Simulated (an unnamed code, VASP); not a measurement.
**Cl: VASP beside the unnamed code**

Contents of INCAR:

```
SYSTEM = Cl
PREC = Accurate
ENCUT = 600
EDIFF = 1E-6
ISMEAR = 0
SIGMA = 0.1
LREAL = .FALSE.
LASPH = .TRUE.
NELM = 100
ALGO = Normal
ISIF = 3
LWAVE = .FALSE.
LCHARG = .FALSE.
GGA = PE
IBRION = 2
NSW = 90
EDIFFG = -0.04
```

Contents of KPOINTS:

```
Automatic mesh
0
G
  4 4 4
  0 0 0
```

Contents of POSCAR:

```
Cl
1.0
    2.8523544800     -3.4697473300      0.0000000000
    2.8523544800      3.4697473300      0.0000000000
    0.0000000000      0.0000000000      5.3700143100
Cl
4
Direct
    0.6283268200      0.3716731800      0.0014038900
    0.3716731800      0.6283268200      0.5014038900
    0.6283268200      0.3716731800      0.4985961100
    0.3716731800      0.6283268200      0.9985961100
```

Input for the unnamed code:

```yaml
crystal:
  lattice:
    - [2.85235448, -3.46974733, 0.0]
    - [2.85235448, 3.46974733, 0.0]
    - [0.0, 0.0, 5.37001431]
  atoms:
    - { symbol: Cl, position: [0.62832682, 0.37167318, 0.00140389] }
    - { symbol: Cl, position: [0.37167318, 0.62832682, 0.50140389] }
    - { symbol: Cl, position: [0.62832682, 0.37167318, 0.49859611] }
    - { symbol: Cl, position: [0.37167318, 0.62832682, 0.99859611] }
basis:
  ecutwfc: 420
kpoints:
  mp_grid: { grid: [4, 4, 4] }
hamiltonian:
  xc: pbe
scf:
  occupations: { method: gaussian, width: 0.1 }
  lower_state_search: "off"
output:
  forces: true
  stress: true
  eigenvalues: true
relax:
  adjacent_minimum: "off"
  f_tol: 0.04
  max_steps: 70
  cell: { stress_tol: 0.4 }
```

Alike in both runs: task relaxation of cell and atoms; functional PBE; k mesh 4 × 4 × 4; occupations gaussian, width 0.1 eV; no spin polarisation.

```csv
,VASP,unnamed code
version,VASP 6.6.1,unnamed code
potentials or method,"VASP PAW PBE potentials, release 64 (Cl), cutoff 600 eV","scalar-relativistic, plane waves, PAW"
valence electrons in the cell,28,28
```

```csv
,VASP,unnamed code,unnamed code less VASP
"gap on the k mesh at the Fermi level, each at its own relaxed structure (eV)",2.54,1.79,-0.755
relaxed volume (Å³/atom),55.95,40.33,-15.625
relaxed length of the cell vector where the two differ most in proportion (Å),5.338,5.108,-0.2291
```

One of these differences is far larger than is usual between the two programs; its cause wasn't traced.

Noted on VASP's run: the volume moved by over 15 %.

Cost of the runs:

|  | VASP | unnamed code |
| --- | --- | --- |
| wall time | not given | 85 s |
| run on | 1 core | 1 thread |
| processor | Intel Xeon Platinum 8124M (Skylake/Cascade Lake) | Intel Xeon at 2.5 GHz (Skylake/Cascade Lake) |
| launch command | `mpirun -np 1 vasp_std > vasp.out` | `dft run input.yaml --threads 1 --pin off --max-ram 2560MiB --backend cpu --events-out ev --progress --plain --runs-dir out` |

Each time is that of a single run on a host shared with other jobs, which can slow it. The unnamed code's time covers its whole relaxation, of 16 steps. The unnamed code was a development build. These times show the scale of the cost.
